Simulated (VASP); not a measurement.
# Al15ZnN15 (a cell with a defect) in VASP: further runs, part 2 of 2

VASP 6.6.1. Earlier steps stand in the parts before.

**3. Single point, PBE**

The input, INCAR:

```
SYSTEM = Al15ZnN15
PREC     = Accurate       ! precision mode
ENCUT    = 520            ! plane-wave cutoff, eV
EDIFF    = 1E-6           ! SCF threshold, eV
ISMEAR   = -1             ! smearing method
SIGMA    = 0.01           ! smearing width, eV
LREAL    = Auto         
LASPH    = .TRUE.         ! aspherical terms in the spheres
NELM     = 120            ! most SCF steps
ALGO     = Normal         ! electronic algorithm
ISIF     = 2              ! what is computed and relaxed
LWAVE    = .FALSE.        ! write WAVECAR
LCHARG   = .TRUE.         ! write CHGCAR
GGA      = PE             ! functional
LELF     = .TRUE.         ! ELF
LVHAR    = .TRUE.       
NBANDS   = 87             ! bands
GGA_COMPAT= .FALSE.
```

The input, KPOINTS:

```
regular mesh
0
G
  1 1 1
  0 0 0
```

The input, POSCAR:

```
Al15ZnN15
1.0
    6.2595139100      0.0000000600      0.0000000000
   -3.1297570100      5.4208980300      0.0000000000
    0.0000000000      0.0000000000     10.0348065900
Al Zn N
15 1 15
Direct
    0.3292388762      0.1694311487      0.2303224262
    0.3338164486      0.1648280368      0.7523863995
    0.1644987637      0.3341691690      0.9913791472
    0.3333734013      0.6677727491      0.2474514060
    0.1643084904      0.8246963816      0.5014682600
    0.3345270175      0.6654476731      0.7502710623
    0.1653233086      0.8312065575      0.9978215235
    0.8309075000      0.1653023070      0.2474581825
    0.6739758352      0.3343464403      0.5014660676
    0.8332177220      0.1641322056      0.7502670761
    0.6674630122      0.3333373825      0.9978199291
    0.8313694745      0.6672990213      0.2484433534
    0.6646483120      0.8340357880      0.4982588309
    0.8326938439      0.6659477692      0.7477840188
    0.6660460150      0.8326321460      0.9988102820
    0.1799627800      0.3187383307      0.4997774451
    0.1631146479      0.3355610049      0.1859931214
    0.3343864811      0.1642845844      0.9466729543
    0.1678040097      0.3308654728      0.7143446100
    0.3410424794      0.6810963717      0.4368956153
    0.1640472906      0.8345185549      0.1913148981
    0.3338345090      0.6697004740      0.9435363716
    0.1679190338      0.8330571734      0.6922038744
    0.8176130560      0.1576509918      0.4369023918
    0.6641526840      0.3346131859      0.1913119085
    0.8289764033      0.1648390996      0.9435300935
    0.6655837644      0.3307195506      0.6922076612
    0.8323013734      0.6663539749      0.4424496835
    0.6667346459      0.8319488644      0.1903634099
    0.8335400521      0.6651198621      0.9406884842
    0.6664212848      0.8322362706      0.6916220993
```

Potentials or basis: VASP PAW PBE potentials, release 64 (Al, Zn, N).

Launch:

```bash
cat potpaw_PBE.64/Al/POTCAR potpaw_PBE.64/Zn/POTCAR potpaw_PBE.64/N/POTCAR > POTCAR
mpirun -np 1 vasp_gam > vasp.out
```

OUTCAR:

```text
SYSTEM = Al15ZnN15
   PREC = Accurate
   ENCUT = 520
   EDIFF = 1E-6
   ISMEAR = -1
   LREAL = Auto
   LASPH = .TRUE.
   NELM = 120
   ISIF = 2
   GGA = PE

 ion  position               nearest neighbor table
   1  0.329  0.169  0.230-  17 1.86  21 1.86  25 1.86   7 2.97  11 2.97   3 2.99   8 3.11   4 3.11
                            12 3.14  12 3.14  16 3.15   4 3.16   8 3.16   9 3.30   5 3.30
   2  0.334  0.165  0.752-  19 1.84  27 1.90  23 1.90  18 1.95   3 3.02  16 3.03   7 3.06  11 3.06
                             5 3.12   9 3.12   6 3.13  10 3.13  14 3.13  14 3.13  10 3.13   6 3.13
   3  0.164  0.334  0.991-  26 1.88  22 1.88  18 1.90  17 1.95   1 2.99   6 3.01  10 3.01   2 3.02
                            11 3.11   7 3.11  15 3.13  15 3.13   4 3.14   8 3.14   7 3.15  11 3.15
[... 358 lines left out ...]

 VOLUME and BASIS-vectors are now :
 -----------------------------------------------------------------------------
  energy-cutoff  :      520.00
  volume of cell :      340.50
      direct lattice vectors                 reciprocal lattice vectors
     6.259513910  0.000000060  0.000000000     0.159756813  0.092235641  0.000000000
    -3.129757010  5.420898030  0.000000000    -0.000000002  0.184471279  0.000000000
     0.000000000  0.000000000 10.034806590     0.000000000  0.000000000  0.099653141

 POSITION                                       TOTAL-FORCE (eV/Angst)
 -----------------------------------------------------------------------------------
      1.53060      0.91847      2.31124        -0.001394     -0.001562     -0.013141
      1.57366      0.89352      7.55005        -0.001662      0.000823      0.006091
     -0.01619      1.81150      9.94830         0.001564     -0.001759      0.004466
     -0.00321      3.61993      2.48313        -0.000718     -0.002042      0.001385
     -1.55261      4.47060      5.03214        -0.014597     -0.007514     -0.001573
      0.01129      3.60732      7.52883         0.001657     -0.011345     -0.012101
[... 23 lines left out ...]
      3.13589      3.60555      9.43963        -0.003911      0.002506     -0.001999
      1.56678      4.51147      6.94029        -0.000939      0.001228      0.008918
 -----------------------------------------------------------------------------------
    total drift:                               -0.012562      0.000625      0.023482

  FREE ENERGIE OF THE ION-ELECTRON SYSTEM (eV)
  ---------------------------------------------------
  free  energy   TOTEN  =      -214.1829512065 eV

  energy  without entropy=     -214.1829512065  energy(sigma->0) =     -214.18295121
```

stdout:

```text
POSCAR found type information on POSCAR AlZnN
 POSCAR found :  3 types and      31 ions
 scaLAPACK will be used
 LDA part: xc-table for (Slater+PW92), standard interpolation
 POSCAR, INCAR and KPOINTS ok, starting setup
 FFT: planning ... GRIDC
 FFT: planning ... GRID_SOFT
 FFT: planning ... GRID
 WAVECAR not read
 entering main loop
```

It took 68 s on 1 thread of AMD EPYC 7R43 (Zen 3), shared host; peak memory 0.38 GiB.

What came out:

```
Free energy            : -214.1830 eV
Pressure               : 1.4 GPa
Largest force          : 0.036 eV/Å
Band gap on the k mesh : 3.67 eV
```

Forces on the atoms (eV/Å):
```
Al  -0.001 -0.002 -0.013
Al  -0.002  0.001  0.006
Al   0.002 -0.002  0.004
Al  -0.001 -0.002  0.001
Al  -0.015 -0.008 -0.002
Al   0.002 -0.011 -0.012
Al   0.002 -0.002  0.005
Al   0.002  0.001 -0.001
Al   0.000  0.017  0.001
Al   0.011  0.006 -0.011
Al   0.001 -0.001  0.007
Al  -0.003  0.001 -0.005
Al   0.001  0.000 -0.009
Al  -0.004  0.005 -0.010
Al  -0.003  0.000  0.008
Zn   0.013 -0.007  0.019
N   -0.010  0.006  0.006
N   -0.002  0.000 -0.007
N    0.003 -0.002  0.035
N    0.019  0.026 -0.015
N    0.000 -0.006 -0.004
N    0.004  0.002 -0.003
N    0.005  0.006  0.011
N   -0.013 -0.030 -0.015
N    0.005  0.004 -0.003
N    0.001 -0.005 -0.003
N   -0.002 -0.007  0.010
N   -0.008  0.005 -0.005
N   -0.002  0.001 -0.003
N   -0.004  0.003 -0.002
N   -0.001  0.001  0.009
```

Caveat: the k points lie up to 1.16 Å⁻¹ apart, too coarse for converged energies, forces and pressures.

**4. Single point, PBE**

The input, INCAR:

```
PREC = Accurate ; ENCUT = 520
EDIFF = 1E-6 ; ISMEAR = -1
SIGMA = 0.01 ; LREAL = Auto
LASPH = True ; NELM = 120
ALGO = Normal ; ISIF = 2
LWAVE = False ; LCHARG = False
GGA = PE ; NBANDS = 87
GGA_COMPAT = False
```

The input, KPOINTS:

```
Automatic mesh
0
Gamma
  1 1 1
```

The input, POSCAR:

```
Al15ZnN15
1.0
    6.2595139100      0.0000000600      0.0000000000
   -3.1297570100      5.4208980300      0.0000000000
    0.0000000000      0.0000000000     10.0348065900
Al Zn N
15 1 15
Direct
    0.3291419464      0.1665735041      0.2142365157
    0.3393380887      0.1628409121      0.7299310589
    0.1673831551      0.3297199062      0.9949404516
    0.3300832047      0.6720439971      0.2464128210
    0.1621254940      0.8412892043      0.5079505972
    0.3381952745      0.6573951327      0.7539069071
    0.1666135639      0.8303369599      0.9911047025
    0.8211101624      0.1651554679      0.2460562621
    0.6640119614      0.3436605798      0.5102283690
    0.8408229817      0.1606770584      0.7569663582
    0.6674440380      0.3329885473      0.9910771982
    0.8297531766      0.6674117333      0.2486319968
    0.6581990593      0.8384891092      0.4933679544
    0.8381296632      0.6660016347      0.7544411476
    0.6669554812      0.8290484224      1.0024012830
    0.1445543990      0.3462640288      0.4801556419
    0.1605829038      0.3333740979      0.1914760372
    0.3342516742      0.1638449893      0.9419480002
    0.3249199907      0.1867164767      0.5309760534
    0.3333231696      0.6976161439      0.4322226802
    0.1615376238      0.8337439600      0.1849354029
    0.3358688321      0.6619397672      0.9448370444
    0.1633056307      0.8117955671      0.7024184210
    0.7940658856      0.1625689964      0.4321994611
    0.6617350220      0.3362387468      0.1848986309
    0.8340977348      0.1610889829      0.9473920513
    0.6919315443      0.3394334201      0.7056999989
    0.8315212633      0.6728167418      0.4412225547
    0.6626053254      0.8321145196      0.1922766505
    0.8330299113      0.6673110119      0.9436161938
    0.6721669619      0.8294594244      0.6904973143
```

Potentials or basis: VASP PAW PBE potentials, release 64 (Al, Zn, N).

Launch:

```bash
cat potpaw_PBE.64/Al/POTCAR potpaw_PBE.64/Zn/POTCAR potpaw_PBE.64/N/POTCAR > POTCAR
mpirun -np 1 vasp_gam > vasp.out
```

OUTCAR:

```text
PREC = Accurate
   ENCUT = 520
   EDIFF = 1E-6
   ISMEAR = -1
   LREAL = Auto
   LASPH = True
   NELM = 120
   ISIF = 2
   GGA = PE

 ion  position               nearest neighbor table
   1  0.329  0.167  0.214-  25 1.83  21 1.83  17 1.83   3 2.82   7 2.89  11 2.89   8 3.10   4 3.12
                            12 3.14  12 3.15   4 3.18   8 3.19
   2  0.339  0.163  0.730-  23 1.92  27 1.93  19 2.01  18 2.13   9 2.82   5 2.83   6 3.11  10 3.13
                            14 3.13  14 3.15  10 3.16  11 3.17   6 3.17   7 3.18   3 3.23
   3  0.167  0.330  0.995-  26 1.87  22 1.87  18 1.88  17 1.97   1 2.82  10 2.97   6 3.00  11 3.12
                             7 3.12  15 3.13   4 3.13  15 3.13   7 3.14  11 3.14   8 3.14   2 3.23
   4  0.330  0.672  0.246-  20 1.87  29 1.88  21 1.89  17 1.92  16 2.94  13 3.05  15 3.06   8 3.08
                             7 3.10   1 3.12  12 3.12   3 3.13  12 3.14   1 3.18   8 3.18   5 3.20
   5  0.162  0.841  0.508-  20 1.87  19 1.89  28 1.91  23 1.96   2 2.83  14 3.03  16 3.06   9 3.12
                            13 3.12   9 3.14   6 3.15  13 3.15  12 3.17   4 3.20
   6  0.338  0.657  0.754-  23 1.86  22 1.92  31 1.92   3 3.00   7 3.03  15 3.07  14 3.10   2 3.11
                            10 3.11  13 3.14   5 3.15  10 3.15  14 3.16   2 3.17
   7  0.167  0.830  0.991-  30 1.87  18 1.87  22 1.89  21 1.95   1 2.89  14 2.97   6 3.03   4 3.10
                            11 3.12   3 3.12  15 3.13   3 3.14  15 3.14  11 3.14  12 3.16   2 3.18
   8  0.821  0.165  0.246-  24 1.87  29 1.88  25 1.89  17 1.92  16 2.93  13 3.05  15 3.05   4 3.08
                            11 3.10   1 3.10  12 3.12   3 3.14  12 3.14   4 3.18   1 3.19   9 3.22
   9  0.664  0.344  0.510-  19 1.85  24 1.87  28 1.91  27 1.97   2 2.82  14 3.01  16 3.01   5 3.12
                            13 3.12   5 3.14  13 3.15  10 3.15  12 3.16   8 3.22
  10  0.841  0.161  0.757-  27 1.85  26 1.91  31 1.92   3 2.97  11 3.01  15 3.05  14 3.09   6 3.11
                             2 3.13   6 3.15   9 3.15   2 3.16  14 3.17  13 3.17
  11  0.667  0.333  0.991-  18 1.87  30 1.87  26 1.89  25 1.95   1 2.89  14 2.98  10 3.01   8 3.10
[... 12 lines left out ...]
  18  0.334  0.164  0.942-  11 1.87   7 1.87   3 1.88   2 2.13
  19  0.325  0.187  0.531-   9 1.85   5 1.89  16 1.91   2 2.01
  20  0.333  0.698  0.432-  13 1.87   5 1.87   4 1.87  16 1.97
  21  0.162  0.834  0.185-   1 1.83   4 1.89  12 1.91   7 1.95
  22  0.336  0.662  0.945-   3 1.87  15 1.89   7 1.89   6 1.92
  23  0.163  0.812  0.702-  14 1.84   6 1.86   2 1.92   5 1.96
  24  0.794  0.163  0.432-   9 1.87  13 1.87   8 1.87  16 1.96
  25  0.662  0.336  0.185-   1 1.83   8 1.89  12 1.91  11 1.95
[... 213 lines left out ...]
   NGX = 23   NGY = 23   NGZ = 37

 number of electron     132.0000001 magnetization

 Free energy of the ion-electron system (eV)
  ---------------------------------------------------
  ext. energy  EPLUGINS =         0.00000000
  ---------------------------------------------------
  free energy    TOTEN  =      -212.53066658 eV

  energy without entropy =     -212.53066658  energy(sigma->0) =     -212.53066658

 E-fermi :   6.6697     XC(G=0): -10.7354

 val. band max:        6.3714064944   @ k =   0.0000   0.0000   0.0000
 cond. band min:       9.3123303134   @ k =   0.0000   0.0000   0.0000
 fundamental gap:      2.9409238190
 Fermi energy:         6.6697279725

 k-point     1 :       0.0000    0.0000    0.0000
  band No.  band energies     occupation
      1      -9.4017      2.00000
      2      -8.5899      2.00000
      3      -8.3584      2.00000
      4      -7.6047      2.00000
      5      -7.5564      2.00000
      6      -7.4649      2.00000
[... 70 lines left out ...]
     77      11.5854      0.00000
     78      11.7251      0.00000
 [bands above 78 left out]

------------------------ aborting loop because EDIFF is reached ----------------------------------------

  FORCE on cell =-STRESS in cart. coord.  units (eV):
  Direction    XX          YY          ZZ          XY          YZ          ZX
  --------------------------------------------------------------------------------------
  -------------------------------------------------------------------------------------
  Total       13.5710815     14.0531318     -6.3720331      1.3803277     -1.9683952      3.5344694
  in kB       63.8563641     66.1245675    -29.9824935      6.4948919     -9.2619412     16.6308312
  external PRESSURE =      33.3328127 kB  Pullay stress =       0.0000000 kB

 VOLUME and BASIS-vectors are now :
 -----------------------------------------------------------------------------
  energy-cutoff  :      520.00
  volume of cell :      340.50
      direct lattice vectors                 reciprocal lattice vectors
     6.259513910  0.000000060  0.000000000     0.159756813  0.092235641  0.000000000
    -3.129757010  5.420898030  0.000000000    -0.000000002  0.184471279  0.000000000
     0.000000000  0.000000000 10.034806590     0.000000000  0.000000000  0.099653141

 POSITION                                       TOTAL-FORCE (eV/Angst)
 -----------------------------------------------------------------------------------
      1.53893      0.90298      2.14982         0.005076      0.019637     -0.177238
      1.61444      0.88274      7.32472        -0.126970      0.069994     -0.101052
      0.01579      1.78738      9.98404        -0.045045      0.009726     -0.010261
     -0.03717      3.64308      2.47271        -0.000548      0.017494      0.050116
     -1.61820      4.56054      5.09719        -0.006989      0.040728      0.083393
      0.05945      3.56367      7.56531        -0.101032      0.056309      0.124358
[... 23 lines left out ...]
      3.12584      3.61742      9.46901        -0.033042      0.016049      0.038626
      1.61143      4.49642      6.92901        -0.042133     -0.049887     -0.017708
 -----------------------------------------------------------------------------------
    total drift:                                0.013267     -0.008131     -0.003919

  FREE ENERGIE OF THE ION-ELECTRON SYSTEM (eV)
  ---------------------------------------------------
  free  energy   TOTEN  =      -212.5306665803 eV

  energy  without entropy=     -212.5306665803  energy(sigma->0) =     -212.53066658
```

OSZICAR:

```text
N       E                     dE             d eps       ncg     rms          rms(c)
DAV:   1     0.123335713269E+04    0.12334E+04   -0.65723E+04   174   0.152E+03
DAV:   2    -0.757600182149E+02   -0.13091E+04   -0.12118E+04   206   0.372E+02
DAV:   3    -0.246181135861E+03   -0.17042E+03   -0.16673E+03   197   0.145E+02
DAV:   4    -0.254258606136E+03   -0.80775E+01   -0.80276E+01   212   0.339E+01
DAV:   5    -0.254435736450E+03   -0.17713E+00   -0.17655E+00   196   0.543E+00    0.356E+01
DAV:   6    -0.211862754577E+03    0.42573E+02   -0.16681E+02   236   0.611E+01    0.135E+01
DAV:   7    -0.212692702130E+03   -0.82995E+00   -0.17280E+01   196   0.142E+01    0.953E+00
DAV:   8    -0.212633719706E+03    0.58982E-01   -0.23357E+00   220   0.645E+00    0.264E+00
DAV:   9    -0.212533433665E+03    0.10029E+00   -0.49201E-01   196   0.264E+00    0.127E+00
DAV:  10    -0.212526773207E+03    0.66605E-02   -0.17088E-01   204   0.138E+00    0.505E-01
DAV:  11    -0.212529787944E+03   -0.30147E-02   -0.15470E-02   196   0.566E-01    0.294E-01
DAV:  12    -0.212530388555E+03   -0.60061E-03   -0.32682E-03   196   0.250E-01    0.940E-02
DAV:  13    -0.212530655023E+03   -0.26647E-03   -0.10037E-03   236   0.138E-01    0.469E-02
DAV:  14    -0.212530658049E+03   -0.30260E-05   -0.10402E-04   196   0.398E-02    0.378E-02
DAV:  15    -0.212530671053E+03   -0.13004E-04   -0.28314E-05   196   0.225E-02    0.254E-02
DAV:  16    -0.212530666306E+03    0.47475E-05   -0.32366E-05   220   0.241E-02    0.756E-03
DAV:  17    -0.212530666580E+03   -0.27478E-06   -0.82820E-06   188   0.111E-02
   1 F= -.21253067E+03 E0= -.21253067E+03  d E =-.681893E-13
```

stdout:

```text
POSCAR found type information on POSCAR AlZnN
 POSCAR found :  3 types and      31 ions
 scaLAPACK will be used
 LDA part: xc-table for (Slater+PW92), standard interpolation
 POSCAR, INCAR and KPOINTS ok, starting setup
 FFT: planning ... GRIDC
 FFT: planning ... GRID_SOFT
 FFT: planning ... GRID
 WAVECAR not read
 entering main loop
```

It took 60 s on 1 thread of AMD EPYC 7R43 (Zen 3), shared host; peak memory 0.37 GiB.

Results:

```yaml
Free_energy: -212.5307 eV
Pressure: 3.3 GPa
Largest_force: 0.979 eV/Å
Band_gap_on_the_k_mesh: 2.94 eV
```

Forces on the atoms (eV/Å):
```
Al   0.005  0.020 -0.177
Al  -0.127  0.070 -0.101
Al  -0.045  0.010 -0.010
Al  -0.001  0.017  0.050
Al  -0.007  0.041  0.083
Al  -0.101  0.056  0.124
Al  -0.029  0.014  0.003
Al   0.033  0.016  0.024
Al   0.132  0.005 -0.032
Al  -0.043  0.051 -0.028
Al   0.005  0.004 -0.002
Al  -0.002  0.020  0.043
Al   0.025  0.017 -0.003
Al  -0.057 -0.009  0.017
Al  -0.019  0.042  0.042
Zn   0.052  0.066  0.167
N   -0.004  0.021  0.007
N   -0.029  0.017  0.063
N    0.404 -0.666 -0.593
N    0.008  0.062  0.040
N   -0.003  0.000  0.031
N   -0.030  0.039  0.078
N   -0.089 -0.007  0.112
N    0.077  0.007 -0.018
N    0.038  0.021  0.030
N   -0.024  0.015 -0.006
N   -0.106  0.061 -0.033
N    0.020  0.003  0.025
N   -0.008  0.021  0.045
N   -0.033  0.016  0.039
N   -0.042 -0.050 -0.018
```

Caveat: the k points lie up to 1.16 Å⁻¹ apart, too coarse for converged energies, forces and pressures.
